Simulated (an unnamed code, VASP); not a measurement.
## One calculation of TiTe2, two programs

```
CELL_PARAMETERS angstrom
6.14316 0.00000 0.00000
0.00000 7.03961 0.00000
0.00000 0.00000 3.73558
ATOMIC_POSITIONS crystal
Ti 0.00000 0.00000 0.00000
Ti 0.50000 0.50000 0.50000
Te 0.22375 0.34849 0.00000
Te 0.77625 0.65151 0.00000
Te 0.72375 0.15151 0.50000
Te 0.27625 0.84849 0.50000
```

Alike in both runs: task relaxation of cell and atoms; functional PBE; k mesh 6 × 6 × 10; occupations gaussian, width 0.1 eV; no spin polarisation.

|  | VASP | unnamed code |
| --- | --- | --- |
| version | VASP 6.6.1 | unnamed code |
| potentials or method | VASP PAW PBE potentials, release 64 (Ti_sv, Te) | scalar-relativistic, plane waves, PAW |
| plane-wave cutoff (eV) | 600 | 420 |
| valence electrons in the cell | 48 | 88 |

```tsv
	VASP	unnamed code	unnamed code less VASP
gap on the k mesh at the Fermi level, each at its own relaxed structure (eV)	none	none	-
relaxed volume (Å³/atom)	26.90	26.94	+0.040
relaxed length of the cell vector where the two differ most in proportion (Å)	3.733	3.736	+0.0034
```

A gap of «none» marks a metal or a gap that the smearing closes. VASP's potentials hold 48 valence electrons a cell and the unnamed code's 88, so a difference there can come from the potentials and not from the codes.

Spin-orbit coupling is off throughout.

Run times:

|  | VASP | unnamed code |
| --- | --- | --- |
| wall time | not given | 5.1 min |
| run on | 1 core | 1 thread |
| processor | virtual AMD Turin | AMD EPYC 7R43 (Zen 3) |
| launch command | `mpirun -np 1 vasp_std > vasp.out` | `dft run input.yaml --threads 1 --pin off --max-ram 2560MiB --backend cpu --events-out ev --progress --plain --runs-dir out` |

Each run was timed once on a host shared with other jobs, which can slow it. The unnamed code's time covers its whole relaxation, of 4 steps. The unnamed code was a development build.
